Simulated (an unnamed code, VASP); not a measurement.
Two plane-wave programs on SiO2

```
Si O
1.0
     5.06052    0.00000    0.00000
    -2.53026    4.38254    0.00000
     0.00000    0.00000    5.54135
Si O
3 6
Cartesian
  -1.2651 2.1913 1.8471
  1.2651 2.1913 3.6942
  2.5303 0.0000 0.0000
  0.9468 3.4683 4.6178
  2.5303 2.5541 2.7707
  3.4770 0.9142 0.9236
  1.5835 0.9142 4.6178
  0.0000 1.8284 2.7707
  -0.9468 3.4683 0.9236
```

Alike in both runs: task single point; functional PBEsol; k mesh 6 × 6 × 4; occupations gaussian, width 0.1 eV; no spin polarisation.

```csv
,VASP,unnamed code
version,VASP 6.6.1,unnamed code
potentials or method,"VASP PAW PBE potentials, release 64 (Si, O)","scalar-relativistic, plane waves, PAW"
plane-wave cutoff (eV),600,420
valence electrons in the cell,48,48
```

The unnamed code gave:

| Item | Value |
| --- | --- |
| gap on the k mesh at the Fermi level (eV) | 5.63 |
| least direct gap on the mesh (eV) | 5.82 |
| pressure (GPa) | 2.4 |
| traceless stress, the component that is largest in VASP (GPa) | -0.08 |
| rms of the force components (eV/Å) | 0.076 |

Problem. What did VASP give for the same quantities?

Solution. gap on the k mesh at the Fermi level (eV): 5.63; least direct gap on the mesh (eV): 5.82; pressure (GPa): 2.8; traceless stress, the component that is largest in VASP (GPa): -0.04; rms of the force components (eV/Å): 0.078.

VASP's potentials were made for PBE, not for PBEsol. Atom by atom the forces differ by 0.001 eV/Å (rms over components).

Cost of the runs:

|  | VASP | unnamed code |
| --- | --- | --- |
| wall time | not given | 3.9 s |
| run on | 1 core | 2 threads |
| processor | virtual AMD Turin | Arm Neoverse V1 |
| launch command | `mpirun -np 1 vasp_std > vasp.out` | `dft run input.yaml --threads 2 --pin off --max-ram 5120MiB --backend cpu --events-out ev --progress --plain --runs-dir out` |

Each time is that of a single run on a host shared with other jobs, which can slow it. A time includes anything else that the run computed. The unnamed code was a development build. These times show the scale of the cost.
